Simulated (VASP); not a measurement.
# KNaHCl (P3m1) in VASP: a series of runs

Runs on KNaHCl. Level: PBE. Tasks: relaxation of cell and atoms.

Everything below comes from runs of VASP 6.6.1. Logs are shortened: lines on timing, memory, paths and dates and some standing lists are left out, and cuts for length are marked.

## (1) The cell of the first run

Symmetry: P3m1, No. 156, trigonal system. The conventional cell has a = 4.627 Å, b = 4.627 Å, c = 5.358 Å, α = 90.00°, β = 90.00°, γ = 120.00°. Within 4.0 Å of K (site symmetry 3m) lie 3 Cl at 2.79 Å and 6 Na at 3.61 to 3.97 Å and 6 H at 3.73 to 3.84 Å. Within 3.7 Å of Na (site symmetry 3m) lie 3 H at 2.69 Å and 3 Cl at 3.42 Å and 3 K at 3.61 Å. Within 2.4 Å of H (site symmetry 3m) lie 1 Cl at 1.80 Å. Cl (site symmetry 3m) has 1 H at 1.80 Å within 2.4 Å.

The cell was generated, and may not be a known phase.

## (2) Relaxation of cell and atoms, PBE

File INCAR:

```
SYSTEM = KNaHCl
PREC = Accurate
ENCUT = 500
EDIFF = 1E-7
ISMEAR = 0
SIGMA = 0.15
LREAL = .False.
LASPH = .True.
NELM = 120
ALGO = Normal
ISIF = 3
LWAVE = .False.
LCHARG = .False.
GGA = PE
IBRION = 2
NSW = 36
EDIFFG = -0.08
GGA_COMPAT = .False.
NELMIN = 4
```

File KPOINTS:

```
Automatic mesh
0
Gamma
  4 4 3
  0 0 0
```

File POSCAR:

```
KNaHCl
1.0
    4.6273422800      0.0000000000      0.0000000000
   -2.3136711400      4.0073959600      0.0000000000
    0.0000000000      0.0000000000      5.3584638300
K Na H Cl
1 1 1 1
Direct
    0.3333333300      0.6666666700      0.4521000100
    0.0000000000      0.0000000000      0.0000000000
    0.6666666700      0.3333333300      0.9366000300
    0.6666666700      0.3333333300      0.6006000000
```

Potentials or basis: VASP PAW PBE potentials, release 64 (K_sv, Na_pv, H, Cl).

Command:

```sh
cat potpaw_PBE.64/K_sv/POTCAR potpaw_PBE.64/Na_pv/POTCAR potpaw_PBE.64/H/POTCAR potpaw_PBE.64/Cl/POTCAR > POTCAR
mpirun -np 1 vasp_std > vasp.out
```

OUTCAR:

```text
SYSTEM = KNaHCl
   PREC = Accurate
   ENCUT = 500
   EDIFF = 1E-7
   ISMEAR = 0
   LREAL = .False.
   LASPH = .True.
   NELM = 120
   ISIF = 3
   GGA = PE
   IBRION = 2
   NSW = 36
   EDIFFG = -0.08
   NELMIN = 4

 ion  position               nearest neighbor table
   1  0.333  0.667  0.452-   4 2.79   4 2.79   4 2.79
   2  0.000  0.000  0.000-
   3  0.667  0.333  0.937-
   4  0.667  0.333  0.601-   1 2.79   1 2.79   1 2.79

  LATTYP: Found a hexagonal cell.
 ALAT       =     4.6273422800
 C/A-ratio  =     1.1580003176

  Lattice vectors:

 A1 = (   4.6273422800,   0.0000000000,   0.0000000000)
 A2 = (  -2.3136711400,   4.0073959600,   0.0000000000)
 A3 = (   0.0000000000,   0.0000000000,   5.3584638300)

Analysis of symmetry for initial positions (statically):
=====================================================================
 Subroutine PRICEL returns:
 Original cell was already a primitive cell.

 Routine SETGRP: Setting up the symmetry group for a
 hexagonal supercell.

 Subroutine GETGRP returns: Found  6 space group operations
 (whereof  6 operations were pure point group operations)
 out of a pool of 24 trial point group operations.

The static configuration has the point symmetry C_3v.

Analysis of symmetry for dynamics (positions and initial velocities):
=====================================================================
 Subroutine PRICEL returns:
 Original cell was already a primitive cell.

 Routine SETGRP: Setting up the symmetry group for a
 hexagonal supercell.

 Subroutine GETGRP returns: Found  6 space group operations
 (whereof  6 operations were pure point group operations)
 out of a pool of 24 trial point group operations.

The dynamic configuration has the point symmetry C_3v.

 Subroutine INISYM returns: Found  6 space group operations
 (whereof  6 operations are pure point group operations),
 and found     1 'primitive' translations

----------------------------------------------------------------------------------------

                                     Primitive cell

  volume of cell :      99.3652

  direct lattice vectors                    reciprocal lattice vectors
     4.627342280  0.000000000  0.000000000     0.216106771  0.124769303  0.000000000
    -2.313671140  4.007395960  0.000000000     0.000000000  0.249538606  0.000000000
     0.000000000  0.000000000  5.358463830     0.000000000  0.000000000  0.186620649

  length of vectors
     4.627342280  4.627342274  5.358463830     0.249538605  0.249538606  0.186620649

  position of ions in fractional coordinates (direct lattice)
     0.333333330  0.666666670  0.452100010
     0.000000000  0.000000000  0.000000000
     0.666666670  0.333333330  0.936600030
     0.666666670  0.333333330  0.600600000

  ion indices of the primitive-cell ions
   primitive index   ion index
                 1           1
                 2           2
                 3           3
                 4           4

----------------------------------------------------------------------------------------

 KPOINTS: Automatic mesh

Automatic generation of k-mesh.
 Grid dimensions read from file:
 generate k-points for:    4    4    3

 Generating k-lattice:

  Cartesian coordinates                     Fractional coordinates (reciprocal lattice)
     0.054026693  0.031192326  0.000000000     0.250000000  0.000000000  0.000000000
     0.000000000  0.062384651  0.000000000     0.000000000  0.250000000  0.000000000
     0.000000000  0.000000000  0.062206883     0.000000000  0.000000000  0.333333333

  Length of vectors
     0.062384651  0.062384651  0.062206883

  Shift w.r.t. Gamma in fractional coordinates (k-lattice)
     0.000000000  0.000000000  0.000000000

 Subroutine IBZKPT returns following result:
 ===========================================

 Found      9 irreducible k-points:

 Following reciprocal coordinates:
            Coordinates               Weight
  0.000000  0.000000  0.000000      1.000000
  0.250000  0.000000  0.000000      6.000000
  0.500000  0.000000  0.000000      3.000000
  0.250000  0.250000  0.000000      6.000000
  0.000000  0.000000  0.333333      2.000000
  0.250000  0.000000  0.333333      6.000000
  0.000000  0.250000  0.333333      6.000000
  0.500000  0.000000  0.333333      6.000000
  0.250000  0.250000  0.333333     12.000000
   k-points           NKPTS =      9   k-points in BZ     NKDIM =      9   number of bands    NBANDS=     16
   number of dos      NEDOS =    301   number of ions     NIONS =      4
   total plane-waves  NPLWV =  51840
   dimension x,y,z NGX =    36 NGY =   36 NGZ =   40
   dimension x,y,z NGXF=    72 NGYF=   72 NGZF=   80
   ions per type =               1   1   1   1
   NGX,Y,Z   is equivalent  to a cutoff of  12.93, 12.93, 12.41 a.u.
   NGXF,Y,Z  is equivalent  to a cutoff of  25.87, 25.87, 24.82 a.u.
 SYSTEM =  KNaHCl
   PREC   = accura    normal or accurate (medium, high low for compatibility)
   ISTART =      0    job   : 0-new  1-cont  2-samecut
   ICHARG =      2    charge: 1-file 2-atom 10-const
   ISPIN  =      1    spin polarized calculation?
   LNONCOLLINEAR =      F non collinear calculations
   LSORBIT =      F    spin-orbit coupling
   LASPH  =      T    aspherical Exc in radial PAW
   ENCUT  =  500.0 eV  36.75 Ry    6.06 a.u.   8.44  8.44  9.77*2*pi/ulx,y,z
   NELM   =    120;   NELMIN=  4; NELMDL= -5     # of ELM steps
   EDIFF  = 0.1E-06   stopping-criterion for ELM
   LREAL  =      F    real-space projection
   EDIFFG = -.8E-01   stopping-criterion for IOM
   NSW    =     36    number of steps for IOM
   IBRION =      2    ionic relax: 0-MD 1-quasi-New 2-CG
   NFREE  =      1    steps in history (QN), initial steepest desc. (CG)
   ISIF   =      3    stress and relaxation
   ISYM   =      2    0-nonsym 1-usesym 2-fastsym
   POTIM  = 0.5000    time-step for ionic-motion
   TEBEG  =    0.0;   TEEND  =   0.0 temperature during run
   PSTRESS=    0.0 pullay stress
   NELECT =      24.0000    total number of electrons
   NUPDOWN=      -1.0000    fix difference up-down
   EMIN   =  10.00;   EMAX   =-10.00  energy-range for DOS
   EFERMI =   0.00;   METHOD = LEGACY
   ISMEAR =     0;   SIGMA  =   0.15  broadening in eV -4-tet -1-fermi 0-gaus
   EFERMI_NEDOS =   21; number of points for ismear=-14 and -15
   IALGO  =     38    algorithm
   IMIX   =      4    mixing-type and parameters
     AMIX     =   0.40;   BMIX     =  1.00
     AMIX_MAG =   1.60;   BMIX_MAG =  1.00
  volume/ion in A,a.u.               =      24.84       167.64
  Fermi-wavevector in a.u.,A,eV,Ry     =   1.019531  1.926635 14.142492  1.039444
  Thomas-Fermi vector in A             =   2.153050
   LORBIT       =      0    0 simple, 1 ext, 2 COOP (PROOUT), +10 PAW based schemes
   GGA     = PE    functional components
   LHFCALC =     F    Hartree Fock is set to
   AEXX    =    0.0000 exact exchange contribution
   IVDW    =     0    specifies the selected vdW correction
   LEPSILON=     F    determine dielectric tensor
   LRPA    =     F    only Hartree local field effects (RPA)
 conjugate gradient relaxation of ions
 non-spin polarized calculation
 Gauss-broadening in eV      SIGMA  =   0.15
  energy-cutoff  :      500.00
  volume of cell :       99.37
 maximum number of plane-waves:      2545
 NGX is ok and might be reduce to    36
   NGX = 17   NGY = 17   NGZ = 19

--------------------------------------- Ionic step        1  -------------------------------------------

 number of electron      23.9999985 magnetization

 Free energy of the ion-electron system (eV)
  ---------------------------------------------------
  ext. energy  EPLUGINS =         0.00000000
  ---------------------------------------------------
  free energy    TOTEN  =        -8.64187609 eV

  energy without entropy =       -8.64187292  energy(sigma->0) =       -8.64187451

------------------------ aborting loop because EDIFF is reached ----------------------------------------

  FORCE on cell =-STRESS in cart. coord.  units (eV):
  Direction    XX          YY          ZZ          XY          YZ          ZX
  --------------------------------------------------------------------------------------
  -------------------------------------------------------------------------------------
  Total        1.0154608      1.0154608      7.2590707      0.0000000     -0.0000000      0.0000000
  in kB       16.3734262     16.3734262    117.0462286      0.0000000     -0.0000000      0.0000000
  external PRESSURE =      49.9310270 kB  Pullay stress =       0.0000000 kB
[... 95 lines left out ...]
  FREE ENERGIE OF THE ION-ELECTRON SYSTEM (eV)
  ---------------------------------------------------
  free  energy   TOTEN  =       -10.1989682196 eV

  energy  without entropy=      -10.1989682196  energy(sigma->0) =      -10.19896822

 E-fermi :  -0.4021     XC(G=0):  -7.4949

 val. band max:       -1.0643817304   @ k =   0.0000   0.0000   0.0000
 cond. band min:       2.6681013935   @ k =   0.0000   0.0000   0.3333
 fundamental gap:      3.7324831240
 Fermi energy:        -0.4020813421

 k-point     1 :       0.0000    0.0000    0.0000
  band No.  band energies     occupation
      1     -29.9604      2.00000
      2     -23.3331      2.00000
      3     -23.3245      2.00000
      4     -23.3245      2.00000
      5     -14.0995      2.00000
      6     -13.3336      2.00000
[... 8 lines left out ...]
     15       6.8060      0.00000
     16       7.0006      0.00000
[... 135 lines left out ...]
  band No.  band energies     occupation
      1     -29.9196      2.00000
      2     -23.3426      2.00000
      3     -23.3340      2.00000
      4     -23.3296      2.00000
      5     -13.9373      2.00000
      6     -13.5320      2.00000
[... 8 lines left out ...]
     15       5.5851      0.00000
     16       6.0895      0.00000

[... ionic steps 4 to 21 ...]

--------------------------------------- Ionic step       22  -------------------------------------------

 number of electron      23.9999987 magnetization

------------------------ aborting loop because EDIFF is reached ----------------------------------------

  FORCE on cell =-STRESS in cart. coord.  units (eV):
  Direction    XX          YY          ZZ          XY          YZ          ZX
  --------------------------------------------------------------------------------------
  -------------------------------------------------------------------------------------
  Total       -0.0761032     -0.0761032      0.4902298      0.0000000      0.0000000      0.0000000
  in kB       -1.3107541     -1.3107541      8.4434113      0.0000000      0.0000000      0.0000000
  external PRESSURE =       1.9406343 kB  Pullay stress =       0.0000000 kB
[... 61 lines left out ...]
  energy  without entropy=      -11.3571667687  energy(sigma->0) =      -11.35716677

--------------------------------------- Ionic step       24  -------------------------------------------

 number of electron      24.0000004 magnetization

 Free energy of the ion-electron system (eV)
  ---------------------------------------------------
  ext. energy  EPLUGINS =         0.00000000
  ---------------------------------------------------
  free energy    TOTEN  =       -11.36213563 eV

  energy without entropy =      -11.36213563  energy(sigma->0) =      -11.36213563

 E-fermi :   0.1835     XC(G=0):  -7.4652

 val. band max:       -0.6075022196   @ k =   0.5000   0.0000   0.3333
 cond. band min:       3.1455578560   @ k =   0.0000   0.0000   0.3333
 fundamental gap:      3.7530600756
 Fermi energy:         0.1834874157

 k-point     1 :       0.0000    0.0000    0.0000
  band No.  band energies     occupation
      1     -29.6272      2.00000
      2     -23.2509      2.00000
      3     -23.2420      2.00000
      4     -23.2420      2.00000
      5     -14.5362      2.00000
      6     -13.0336      2.00000
[... 8 lines left out ...]
     15       7.1212      0.00000
     16       7.1212      0.00000
[... 181 lines left out ...]
  FREE ENERGIE OF THE ION-ELECTRON SYSTEM (eV)
  ---------------------------------------------------
  free  energy   TOTEN  =       -11.3621356320 eV

  energy  without entropy=      -11.3621356320  energy(sigma->0) =      -11.36213563

 reached required accuracy - stopping structural energy minimisation
```

Run time: 6.5 min. Hardware: 1 thread of Intel Xeon 8481C, shared host; peak memory 0.24 GiB.

What came out:

* Free energy: -11.3621 eV
* Relaxed volume: 23.79 Å³/atom
* Relaxed cell: a = 3.959 Å, b = 3.959 Å, c = 7.013 Å, α = 90.00°, β = 90.00°, γ = 120.00°
* Space group after relaxing (to 0.1 Å): P3m1 (No. 156)
* Energy gained by relaxing: 680.1 meV/atom
* Ionic steps: 24
* Pressure after relaxing: -0.2 GPa
* Largest force after relaxing: 0.071 eV/Å
* Band gap on the k mesh: 3.75 eV (least direct gap 3.83 eV)

Forces on the atoms (eV/Å):
```
K    0.000  0.000  0.007
Na   0.000  0.000 -0.071
H    0.000  0.000  0.067
Cl   0.000  0.000 -0.002
```

Step by step:
| step | energy change (eV) | largest force (eV/Å) | pressure (GPa) | volume (Å³) |
| --- | --- | --- | --- | --- |
| 1 | 0.0000 | 2.3306 | 4.99 | 99.37 |
| 2 | -0.8635 | 1.5819 | 1.97 | 110.73 |
| 3 | -1.5571 | 0.5350 | -0.61 | 134.40 |
| 4 | -1.6207 | 0.3736 | -0.96 | 142.39 |
| 5 | -1.6449 | 0.2422 | -1.27 | 152.11 |
| 6 | -1.7730 | 0.3068 | -0.47 | 143.58 |
| 7 | -1.7976 | 0.4851 | 0.13 | 138.88 |
| 8 | -1.7979 | 0.5170 | 0.24 | 138.14 |
| 9 | -1.8519 | 0.5197 | 0.06 | 137.51 |
| 10 | -1.9945 | 0.3637 | -0.75 | 135.42 |
| 11 | -1.9374 | 0.5037 | -2.92 | 130.40 |
| 12 | -2.0465 | 0.2484 | -1.51 | 133.90 |
| 13 | -2.0774 | 0.2646 | -1.53 | 131.28 |
| 14 | -2.1641 | 0.3229 | -1.58 | 123.62 |
| 15 | -2.3011 | 0.4956 | -1.60 | 109.15 |
| 16 | -2.2244 | 0.7877 | 1.24 | 83.46 |
| 17 | -2.3461 | 0.6119 | -1.33 | 101.26 |
| 18 | -2.4753 | 0.6349 | -0.55 | 94.80 |
| 19 | -2.5762 | 0.5285 | 1.47 | 85.22 |
| 20 | -2.6306 | 0.4307 | 1.12 | 86.98 |
| 21 | -2.7064 | 0.1765 | 0.29 | 92.23 |
| 22 | -2.7079 | 0.1483 | 0.19 | 93.02 |
| 23 | -2.7153 | 0.1161 | 0.03 | 93.85 |
| 24 | -2.7203 | 0.0712 | -0.21 | 95.17 |

Final structure:
```
CELL_PARAMETERS angstrom
3.95871 0.00000 0.00000
-1.97935 3.42834 0.00000
0.00000 0.00000 7.01267
ATOMIC_POSITIONS crystal
K 0.33333 0.66667 0.34680
Na 0.00000 0.00000 0.89371
H 0.66667 0.33333 0.10344
Cl 0.66667 0.33333 0.64534
```

Caveat: a cell axis changed by over 15 % at a fixed basis, so the end point is rough; the relaxation stopped at a loose force limit of 0.08 eV/Å, so its end isn't a converged minimum. A k mesh can miss the band edges.

## (3) Relaxation of cell and atoms, PBE

This run uses another cell than the first one, of 24.64 Å³/atom.

File INCAR:

```
PREC = Accurate
ENCUT = 500
EDIFF = 1E-7
ISMEAR = 0
SIGMA = 0.15
LREAL = F
LASPH = T
NELM = 120
ALGO = Normal
ISIF = 3
LWAVE = F
LCHARG = F
GGA = PE
IBRION = 2
NSW = 36
EDIFFG = -0.08
GGA_COMPAT = F
NELMIN = 4
```

File KPOINTS:

```
regular mesh
0
Gamma
  4 4 3
```

File POSCAR:

```
KNaHCl
1.0
    4.5550810400      0.0000000000      0.0000000000
   -2.2775405200      3.9448158900      0.0000000000
    0.0000000000      0.0000000000      5.4845664100
K Na H Cl
1 1 1 1
Direct
    0.3333333300      0.6666666700      0.0000000000
    0.0000000000      0.0000000000      0.5505999900
    0.0000000000      0.0000000000      0.8830000200
    0.6666666700      0.3333333300      0.4463000000
```

Potentials or basis: VASP PAW PBE potentials, release 64 (K_sv, Na_pv, H, Cl).

Command:

```sh
cat potpaw_PBE.64/K_sv/POTCAR potpaw_PBE.64/Na_pv/POTCAR potpaw_PBE.64/H/POTCAR potpaw_PBE.64/Cl/POTCAR > POTCAR
mpirun -np 1 vasp_std > vasp.out
```

Wall time 5 min (1 thread of Intel Xeon 8481C, shared host); peak memory 0.23 GiB.

It converged, with:

| Quantity | Value |
| --- | --- |
| Free energy | -11.5831 eV |
| Relaxed volume | 26.47 Å³/atom |
| Relaxed cell | a = 4.267 Å, b = 4.267 Å, c = 6.716 Å, α = 90.00°, β = 90.00°, γ = 120.00° |
| Space group after relaxing (to 0.1 Å) | P3m1 (No. 156) |
| Energy gained by relaxing | 84.0 meV/atom |
| Ionic steps | 21 |
| Pressure after relaxing | 0.0 GPa |
| Largest force after relaxing | 0.029 eV/Å |
| Band gap on the k mesh | 3.50 eV (least direct gap 4.07 eV) |

Forces in eV/Å, atoms in the order of the input:
```
K    0.000  0.000 -0.027
Na   0.000  0.000  0.029
H    0.000  0.000 -0.016
Cl   0.000  0.000  0.014
```

Step by step:
```tsv
step	energy change (eV)	largest force (eV/Å)	pressure (GPa)	volume (Å³)
1	0.0000	1.2194	1.56	98.55
2	-0.1408	0.4873	0.59	101.98
3	-0.1803	0.2343	-0.32	107.42
4	-0.1836	0.2438	-0.20	106.45
5	-0.1840	0.2481	-0.13	105.97
6	-0.1897	0.2407	-0.09	105.66
7	-0.2055	0.2167	0.05	104.72
8	-0.2298	0.1755	0.31	102.84
9	-0.2355	0.3584	0.89	99.06
10	-0.2418	0.2549	0.61	100.80
11	-0.2491	0.2621	0.51	101.35
12	-0.2654	0.2804	0.22	103.00
13	-0.2680	0.3008	-0.25	106.32
14	-0.2722	0.2934	-0.06	104.83
15	-0.2852	0.2613	-0.07	105.17
16	-0.3136	0.1881	-0.10	106.14
17	-0.2984	0.3087	-0.11	107.78
18	-0.3204	0.1976	-0.11	106.74
19	-0.3304	0.1232	-0.02	105.98
20	-0.3337	0.0838	0.10	105.21
21	-0.3361	0.0285	0.02	105.88
```

Final structure:
```
K Na H Cl
1.0
     4.26681    0.00000    0.00000
    -2.13341    3.69517    0.00000
     0.00000    0.00000    6.71569
K Na H Cl
1 1 1 1
Direct
  0.33333 0.66667 0.05339
  0.00000 0.00000 0.56561
  0.00000 0.00000 0.88240
  0.66667 0.33333 0.37850
```

Levels at points of the mesh, in eV from the valence-band top:
```tsv
k point	band 8	band 9	band 10	band 11	band 12	band 13	band 14	band 15	band 16
(0.00, 0.00, 0.00)	-12.26	-2.70	-2.18	-2.18	-0.89	4.11	5.47	7.01	7.60
(0.50, 0.00, 0.00)	-12.30	-3.15	-2.48	-2.37	0.00	4.28	5.09	6.64	7.32
```

Caveat: a cell axis changed by over 15 % at a fixed basis, so the end point is rough.
